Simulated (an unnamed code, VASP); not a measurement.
## Two plane-wave programs on PdSeO

Contents of POSCAR:

```
PdSeO
1.0
    3.3791011829      0.0000000000      0.0000000000
   -1.6895505914      2.9263874663      0.0000000000
    0.0000000000      0.0000000000     29.3526821848
Pd O Se
1 1 1
Direct
    0.0000000000      0.0000000000      0.3116441162
    0.3333333333      0.6666666667      0.3434221421
    0.6666666667      0.3333333333      0.2647815372
```

Contents of INCAR.step1:

```
SYSTEM = PdSeO
PREC = Accurate ; ENCUT = 520
EDIFF = 1E-5 ; ISMEAR = 0
SIGMA = 0.01 ; LREAL = .False.
LASPH = .True. ; NELM = 60
ALGO = Normal ; ISIF = 2
LWAVE = .True. ; LCHARG = .False.
LDIPOL = .True. ; IDIPOL = 3
DIPOL = 0.5 0.5 0.307 ; GGA = PE
NBANDS = 18
```

Contents of INCAR.step2:

```
SYSTEM = PdSeO
PREC = Accurate ; ENCUT = 520
EDIFF = 1E-6 ; ISMEAR = 0
SIGMA = 0.01 ; LREAL = .False.
LASPH = .True. ; NELM = 60
ALGO = Normal ; ISIF = 2
LWAVE = .False. ; LCHARG = .False.
LDIPOL = .True. ; IDIPOL = 3
DIPOL = 0.5 0.5 0.307 ; GGA = PE
LHFCALC = .True. ; HFSCREEN = 0.2079
PRECFOCK = Normal ; ISTART = 1
NBANDS = 18
```

File KPOINTS:

```
Automatic mesh
0
Gamma
  6 6 1
  0 0 0
```

Input for the unnamed code:

```yaml
crystal:
  lattice:
    - [3.3791011829, 0.0, 0.0]
    - [-1.6895505914, 2.9263874663, 0.0]
    - [0.0, 0.0, 29.3526821848]
  atoms:
    - { symbol: Pd, position: [0.0, 0.0, 0.3116441162] }
    - { symbol: O, position: [0.3333333333, 0.6666666667, 0.3434221421] }
    - { symbol: Se, position: [0.6666666667, 0.3333333333, 0.2647815372] }
  periodic: [true, true, false]
kpoints:
  mp_grid: { grid: [6, 6, 1] }
  band_path:
    path:
      - [0.0, 0.0, 0.0]
      - [0.5, 0.0, 0.0]
      - [0.3333333333, 0.3333333333, 0.0]
      - [-0.135417, 0.270833, 0.0]
    npoints: 1
hamiltonian:
  xc: hse06
scf:
  occupations: { method: fixed }
  n_extra_bands: 4
output:
  forces: true
  stress: true
  eigenvalues: true
  write_density: true
  write_potential: true
  elf: true
  volumetric_format: npy
```

Alike in both runs: task single point; functional HSE06; k mesh 6 × 6 × 1; no spin polarisation.

```csv
,VASP,unnamed code
version,VASP 6.6.1,unnamed code
potentials or method,"VASP PAW PBE potentials, release 64 (Pd, O, Se)","plane waves, PAW"
plane-wave cutoff (eV),520,420
occupations,"gaussian, width 0.01 eV",fixed
valence electrons in the cell,22,40
```

|  | VASP | unnamed code | unnamed code less VASP |
| --- | --- | --- | --- |
| gap on the k mesh at the Fermi level (eV) | 1.24 | 1.26 | +0.012 |
| rms of the force components (eV/Å) | 0.158 | 0.166 | +0.0079 |

Atom by atom the forces differ by 0.008 eV/Å (rms over components). VASP's potentials hold 22 valence electrons a cell and the unnamed code's 40, so a difference there can come from the potentials and not from the codes. The unnamed code's warnings: stress exchange threshold loose, stress scf threshold loose, xc potential rough in thin density.

How long it took:

|  | unnamed code | VASP |
| --- | --- | --- |
| wall time | 106 s | not given |
| run on | 4 threads | 1 core |
| processor | Arm Neoverse V2 | AMD EPYC 7R13 (Zen 3) |
| launch command | `dft run input.yaml --threads 4 --pin off --max-ram 5529MiB --backend cpu --events-out ev --progress --plain --runs-dir out` | `mpirun -np 1 vasp_std > vasp.out` |

Each run was timed once on a shared host, so it is rough. A time includes anything else that the run computed. The unnamed code was a development build.
